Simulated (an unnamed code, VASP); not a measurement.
# One calculation of SrAl3P2H7O14, two programs

```xyz
27
Lattice="3.5882 2.0716 5.4438 -3.5882 2.0716 5.4438 0.0000 -4.1433 5.4438" Properties=species:S:1:pos:R:3 pbc="T T T"
Sr    0.0000    0.0000    0.0050
Al    0.0000    2.0464   13.6091
Al   -1.7723   -1.0232   13.6091
Al    1.7723   -1.0232   13.6091
H     0.0000    1.6929    9.1279
H    -1.4661   -0.8465    9.1279
H    -1.5658    0.9040    7.1595
H     1.4661   -0.8465    9.1279
H     0.0000    0.0000    7.5556
H     0.0000   -1.8081    7.1595
H     1.5658    0.9040    7.1595
P     0.0000    0.0000   11.2702
P     0.0000    0.0000    4.9876
O     0.0000    1.4651   11.8100
O    -1.2688   -0.7326   11.8100
O     1.2688   -0.7326   11.8100
O     0.0000    0.0000    9.7260
O    -2.2418   -1.2943    8.6909
O     0.0000    2.5886    8.6909
O    -2.2765    1.3143    7.6844
O     2.2418   -1.2943    8.6909
O     0.0000   -2.6287    7.6844
O     2.2765    1.3143    7.6844
O     0.0000    0.0000    6.5794
O    -1.2718    0.7343    4.5560
O     0.0000   -1.4686    4.5560
O     1.2718    0.7343    4.5560
```

Alike in both runs: task electric field gradients; functional r2SCAN; k mesh 4 × 4 × 4; occupations fermi-dirac, width 0.02 eV; no spin polarisation.

|  | VASP | unnamed code |
| --- | --- | --- |
| version | VASP 6.6.1 | unnamed code |
| potentials or method | VASP PAW PBE potentials, release 64 (Sr_sv, Al, H, P, O) | plane-wave PAW, scalar-relativistic |
| plane-wave cutoff (eV) | 520 | 500 |
| valence electrons in the cell | 120 | 120 |

```csv
,VASP,unnamed code,unnamed code less VASP
gap on the k mesh at the Fermi level (eV),5.72,5.75,+0.025
pressure (GPa),-6.1,-5.5,+0.58
"traceless stress, the component that is largest in VASP (GPa)",-0.09,-0.12,-0.027
rms of the force components (eV/Å),0.207,0.223,+0.0165
size of Vzz on the site where it differs most (V/Å²),178.8,186.8,+8.01
```

VASP's potentials were made for PBE, not for r2SCAN. Atom by atom the forces differ by 0.067 eV/Å (rms over components).

Time and hardware:

- unnamed code: 96 s of wall time on 1 thread of an Arm Neoverse V2, started by `dft run input.yaml --threads 1 --pin off --max-ram 2560MiB --backend cpu --events-out ev --progress --plain --runs-dir out`.

Each time is that of a single run on a shared host, so it is rough. A time includes anything else that the run computed. The unnamed code was a development build.
